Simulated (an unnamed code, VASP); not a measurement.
**Na3Nb: VASP beside the unnamed code**

File INCAR:

```
SYSTEM = Na3Nb
PREC = Accurate
ENCUT = 600
EDIFF = 1E-6
ISMEAR = 0
SIGMA = 0.1
LREAL = .FALSE.
LASPH = .TRUE.
NELM = 60
ALGO = Fast
ISIF = 3
LWAVE = .FALSE.
LCHARG = .FALSE.
GGA = PE
IBRION = 2
NSW = 100
EDIFFG = -0.01
```

File KPOINTS:

```
Automatic mesh
0
G
  10 10 10
  0 0 0
```

File POSCAR:

```
Na3Nb
1.0
    4.7260294868      0.0000000000      0.0000000000
    0.0000000000      4.7260294868      0.0000000000
    0.0000000000      0.0000000000      4.7260294868
Na Nb
3 1
Direct
    0.0000000000      0.5000000000      0.5000000000
    0.5000000000      0.0000000000      0.5000000000
    0.5000000000      0.5000000000      0.0000000000
    0.0000000000      0.0000000000      0.0000000000
```

Input for the unnamed code:

```yaml
crystal:
  lattice:
    - [4.7260294868, 0.0, 0.0]
    - [0.0, 4.7260294868, 0.0]
    - [0.0, 0.0, 4.7260294868]
  atoms:
    - { symbol: Na, position: [0.0, 0.5, 0.5] }
    - { symbol: Na, position: [0.5, 0.0, 0.5] }
    - { symbol: Na, position: [0.5, 0.5, 0.0] }
    - { symbol: Nb, position: [0.0, 0.0, 0.0] }
basis:
  ecutwfc: 420
kpoints:
  mp_grid: { grid: [10, 10, 10] }
hamiltonian:
  xc: pbe
scf:
  occupations: { method: gaussian, width: 0.1 }
output:
  forces: true
  stress: true
  eigenvalues: true
relax:
  adjacent_minimum: "off"
  f_tol: 0.01
  max_steps: 80
  cell: { stress_tol: 0.05 }
```

Alike in both runs: task relaxation of cell and atoms; functional PBE; k mesh 10 × 10 × 10; occupations gaussian, width 0.1 eV; no spin polarisation.

|  | VASP | unnamed code |
| --- | --- | --- |
| version | VASP 6.6.1 | unnamed code |
| potentials or method | VASP PAW PBE potentials, release 64 (Na_pv, Nb_sv) | scalar-relativistic, plane waves, PAW |
| plane-wave cutoff (eV) | 600 | 420 |
| valence electrons in the cell | 34 | 40 |

|  | VASP | unnamed code | unnamed code less VASP |
| --- | --- | --- | --- |
| gap on the k mesh at the Fermi level, each at its own relaxed structure (eV) | none | none | - |
| relaxed volume (Å³/atom) | 26.49 | 26.58 | +0.087 |
| relaxed length of the cell vector where the two differ most in proportion (Å) | 4.732 | 4.737 | +0.0052 |

A gap of «none» marks a metal or a gap that the smearing closes. VASP's potentials hold 34 valence electrons a cell and the unnamed code's 40, so a difference there can come from the potentials and not from the codes.

Cost of the runs:

|  | VASP | unnamed code |
| --- | --- | --- |
| wall time | not given | 14 s |
| run on | 1 core | 1 thread |
| processor | Intel Xeon 6975P-C (Granite Rapids) | Intel Xeon 6975P-C (Granite Rapids) |
| launch command | `mpirun -np 1 vasp_std > vasp.out` | `dft run input.yaml --threads 1 --pin off --max-ram 2560MiB --backend cpu --events-out ev --progress --plain --runs-dir out` |

Each time is that of a single run on a shared host, so it is rough. The unnamed code's time covers its whole relaxation, of 4 steps. The unnamed code was a development build. These times show the scale of the cost.
